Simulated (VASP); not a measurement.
Set up this calculation in VASP 6.6.1, as the native input.

- Task: single point
- Functional: r2SCAN
- Potentials or basis: VASP PAW PBE potentials, release 64 (Se, Sb)
- Cutoff: 550 eV
- k mesh: 10 × 10 × 10
- Occupations: fermi-dirac, width 0.1 eV
- Spin: no spin polarisation
- Dipole correction: no
- Further INCAR settings: ALGO = Normal; EDIFF = 1e-06; NBANDS = 12

Crystal: SbSe.

```
Se Sb
1.0
     0.00000    3.01551    3.01551
     3.01551    0.00000    3.01551
     3.01551    3.01551    0.00000
Se Sb
1 1
Direct
  0.00000 0.00000 0.00000
  0.50000 0.50000 0.50000
```

These files were run (other wordings do the same):

POSCAR

```
SbSe
1.0
    0.0000000000      3.0155080000      3.0155080000
    3.0155080000      0.0000000000      3.0155080000
    3.0155080000      3.0155080000      0.0000000000
Se Sb
1 1
Direct
    0.0000000000      0.0000000000      0.0000000000
    0.5000000000      0.5000000000      0.5000000000
```

INCAR.step1

```
PREC = Accurate
ENCUT = 550
ISMEAR = -1
SIGMA = 0.1
LREAL = False
LASPH = True
NELM = 120
NBANDS = 12
GGA = PE
ALGO = Normal
EDIFF = 1E-5
LWAVE = True
LCHARG = False
GGA_COMPAT = False
```

INCAR.step2

```
PREC = Accurate
ENCUT = 550
EDIFF = 1E-6
ISMEAR = -1
SIGMA = 0.1
LREAL = False
LASPH = True
NELM = 120
ALGO = Normal
ISIF = 2
LWAVE = False
LCHARG = False
METAGGA = R2SCAN
LMIXTAU = True
NBANDS = 12
ISTART = 1
GGA_COMPAT = False
```

KPOINTS

```
regular mesh
0
Gamma
  10 10 10
```

Potentials or basis: VASP PAW PBE potentials, release 64 (Se, Sb).

Launch:

```console
$ cat potpaw_PBE.64/Se/POTCAR potpaw_PBE.64/Sb/POTCAR > POTCAR
$ cp INCAR.step1 INCAR
$ mpirun -np 1 vasp_std > vasp.out
$ cp INCAR.step2 INCAR
$ mpirun -np 1 vasp_std > vasp.out
```

It gave:

```
Pressure               : -2.0 GPa
Band gap on the k mesh : zero (an odd number of electrons rules out a gap without spin polarisation)
```

Caveat: the PAW data sets were made with another functional, which shifts forces and pressure a little; spin-orbit coupling is left out, which moves the levels of the heavy elements; an odd number of electrons without spin polarisation forces a metal; a magnetic or distorted state may lie lower.

Run time: 2.8 min on 1 thread of Intel(R) Xeon(R) Processor (Emerald Rapids), on a shared host, peak memory 0.23 GiB.
